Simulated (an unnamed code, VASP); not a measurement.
**NbN: VASP beside the unnamed code**

Contents of INCAR:

```
ALGO = Normal
EDIFF = 1E-6
ENCUT = 600
GGA = CA
GGA_COMPAT = F
ISIF = 2
ISMEAR = -1
LASPH = T
LCHARG = F
LREAL = F
LWAVE = F
NBANDS = 16
NELM = 120
PREC = Accurate
SIGMA = 0.08
```

KPOINTS

```
k-points
0
Gamma
  13 13 13
```

File POSCAR:

```
NbN
1.0
    0.0000000000      2.1725550000      2.1945000000
    2.1725550000      0.0000000000      2.1945000000
    2.1725550000      2.1725550000      0.0000000000
Nb N
1 1
Direct
    0.5000000000      0.5000000000      0.5000000000
    0.0000000000      0.0000000000      0.0000000000
```

Input for the unnamed code:

```yaml
crystal:
  lattice:
    - [0.0, 2.172555, 2.1945]
    - [2.172555, 0.0, 2.1945]
    - [2.172555, 2.172555, 0.0]
  atoms:
    - { symbol: Nb, position: [0.5, 0.5, 0.5] }
    - { symbol: "N", position: [0.0, 0.0, 0.0] }
kpoints:
  mp_grid: { grid: [13, 13, 13] }
  band_path:
    path:
      - [0.0, 0.0, 0.0]
      - [0.0, 0.5, 0.5]
      - [0.25, 0.75, 0.5]
      - [0.0, 0.5, 0.0]
      - [0.0, 0.0, 0.0]
      - [0.5, 0.5, 0.0]
      - [0.3725125, 0.6274875, 0.0]
      - [-0.3725125, 0.3725125, 0.0]
      - [0.0, 0.0, 0.0]
    npoints: 5
scf:
  occupations: { method: fermi_dirac, width: 0.08 }
hamiltonian:
  xc: lda
  pseudopotentials: { kind: all_electron, lapw: { basis_error: 0.00025 } }
output:
  forces: true
  stress: true
  eigenvalues: true
```

Change from the starting cell: equal xx and yy strain of -1 %.

Alike in both runs: task single point; functional LDA; k mesh 13 × 13 × 13; occupations fermi-dirac, width 0.08 eV; no spin polarisation.

|  | VASP | unnamed code |
| --- | --- | --- |
| version | VASP 6.6.1 | unnamed code |
| potentials or method | VASP PAW LDA potentials, release 64 (Nb_sv, N), cutoff 600 eV | all-electron LAPW, scalar-relativistic |

|  | VASP | unnamed code | unnamed code less VASP |
| --- | --- | --- | --- |
| pressure (GPa) | -0.9 | -0.9 | +0.01 |
| traceless stress, the component that is largest in VASP (GPa) | -4.45 | -4.45 | +0.008 |

LDA's correlation is that of Perdew and Zunger in VASP and of Perdew and Wang (1992) in the unnamed code. The unnamed code ran all-electron here, and VASP with PAW potentials.

How long it took:

|  | VASP | unnamed code |
| --- | --- | --- |
| wall time | not given | 27 s |
| run on | 1 core | 1 thread |
| processor | Intel Xeon 8259CL | Intel Xeon 6975P-C (Granite Rapids) |
| launch command | `mpirun -np 1 vasp_std > vasp.out` | `dft run input.yaml --threads 1 --pin off --max-ram 3072MiB --backend cpu --events-out ev --progress --plain --runs-dir out` |

Each run was timed once on a host shared with other jobs, which can slow it. A time includes anything else that the run computed. The unnamed code was a development build. These times show the scale of the cost.
